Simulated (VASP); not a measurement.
Here is a VASP 6.6.1 calculation.

File INCAR:

```
ALGO = Normal
EDIFF = 1E-6
ENCUT = 400
GGA = PE
GGA_COMPAT = False
ISIF = 2
ISMEAR = 0
LASPH = True
LCHARG = False
LREAL = False
LWAVE = False
NBANDS = 90
NELM = 120
PREC = Accurate
SIGMA = 0.1
```

File KPOINTS:

```
k-points
0
Gamma
  2 2 2
```

Contents of POSCAR:

```
Ta7Te12
1.0
    0.0000000000      7.0138320000      0.0000000000
    0.3724860000     -1.7534580000      7.2441750000
   10.2703980000     -1.7534580000      0.0000000000
Te Ta
12 7
Direct
    0.0449413217      0.2342516574      0.9769925700
    0.4430419629      0.7570699217      0.0171977808
    0.1510117879      0.6950337340      0.6903232635
    0.4063099240      0.3328754482      0.2909567434
    0.2491077836      0.2027930027      0.6386352745
    0.2918933288      0.7873738555      0.3697361351
    0.5398453253      0.2262479855      0.9666453815
    0.9535693813      0.7384135530      0.0586996034
    0.6507036757      0.6633634610      0.7387672219
    0.9036173546      0.3355531858      0.2778600339
    0.7480772186      0.2638013300      0.6252390314
    0.7900418480      0.7650254170      0.3730553327
    0.1027250693      0.0696207643      0.3856102013
    0.5184152773      0.9729751145      0.7664173668
    0.1595592598      0.9550346313      0.8610521199
    0.2791068315      0.0194189124      0.1416111359
    0.6264679703      0.0674833228      0.3888242118
    0.8690672300      0.9468131292      0.6164473241
    0.7787087059      0.0111845724      0.1343929323
```

Potentials or basis: VASP PAW PBE potentials, release 64 (Te, Ta_pv).

Command:

```console
$ cat potpaw_PBE.64/Te/POTCAR potpaw_PBE.64/Ta_pv/POTCAR > POTCAR
$ mpirun -np 1 vasp_std > vasp.out
```

Q: Estimate the band gap on the k mesh.

A: Zero (an odd number of electrons rules out a gap without spin polarisation).

Q: Estimate the largest force.

A: 0.122 eV/Å.

Forces on the atoms (eV/Å):
```
Te   0.014  0.002  0.008
Te  -0.025  0.025 -0.018
Te  -0.100  0.033  0.061
Te   0.012  0.012  0.000
Te   0.028 -0.028  0.011
Te  -0.018  0.030 -0.055
Te  -0.024  0.006 -0.007
Te   0.025  0.016 -0.036
Te   0.097  0.033  0.009
Te   0.006  0.017 -0.032
Te  -0.021 -0.027  0.028
Te  -0.002 -0.020 -0.033
Ta   0.040  0.030 -0.039
Ta  -0.070 -0.058  0.011
Ta   0.013 -0.072  0.022
Ta   0.004  0.016 -0.015
Ta   0.010  0.026  0.006
Ta  -0.028 -0.032  0.068
Ta   0.038 -0.008  0.010
```

Caveat: the k points lie up to 0.47 Å⁻¹ apart, too coarse for converged energies and pressures of a metal; spin-orbit coupling is left out, which moves the levels of the heavy elements; an odd number of electrons without spin polarisation forces a metal; a magnetic or distorted state may lie lower.

The PBE single point behind this (19 atoms in its input) took 8.1 min of wall time on one MPI rank of virtual AMD Turin. The host was shared with other jobs.
